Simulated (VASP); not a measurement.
Wanted: the native input for a VASP 6.6.1 run.

```yaml
Task: single point
Functional: PBE
Potentials_or_basis: VASP PAW PBE potentials, release 64 (Hf_pv, N)
Cutoff: 600 eV
k_mesh: 15 × 15 × 15
Occupations: fermi-dirac, width 0.1 eV
Spin: no spin polarisation
Dipole_correction: no
Further_INCAR_settings: ALGO = Normal; EDIFF = 1e-06; NBANDS = 14
```

The structure of HfN (rocksalt type) lies in POSCAR:

```
HfN
1.0
    0.0000000000      2.2276672577      2.2276672577
    2.2276672577      0.0000000000      2.2276672577
    2.2276672577      2.2276672577      0.0000000000
Hf N
1 1
Direct
    0.0000000000      0.0000000000      0.0000000000
    0.5000000000      0.5000000000      0.5000000000
```

One way to write it, as run:

INCAR

```
SYSTEM = HfN
PREC = Accurate
ENCUT = 600
EDIFF = 1E-6
ISMEAR = -1
SIGMA = 0.1
LREAL = .FALSE.
LASPH = .TRUE.
NELM = 120
ALGO = Normal
ISIF = 2
LWAVE = .FALSE.
LCHARG = .FALSE.
GGA = PE
NBANDS = 14
GGA_COMPAT = .FALSE.
```

KPOINTS

```
Automatic mesh
0
G
  15 15 15
  0 0 0
```

Potentials or basis: VASP PAW PBE potentials, release 64 (Hf_pv, N).

Launch:

```console
$ cat potpaw_PBE.64/Hf_pv/POTCAR potpaw_PBE.64/N/POTCAR > POTCAR
$ mpirun -np 1 vasp_std > vasp.out
```

It gave:

```json
{
  "Pressure": "16.0 GPa",
  "Band gap on the k mesh": "zero (an odd number of electrons rules out a gap without spin polarisation)"
}
```

Caveat: the cell stands under pressure; spin-orbit coupling is left out, which moves the levels of the heavy elements; an odd number of electrons without spin polarisation forces a metal; a magnetic or distorted state may lie lower.

It took 34 s on 1 thread of Intel(R) Xeon(R) Processor (Emerald Rapids), with other jobs on the host, peak memory 0.19 GiB.
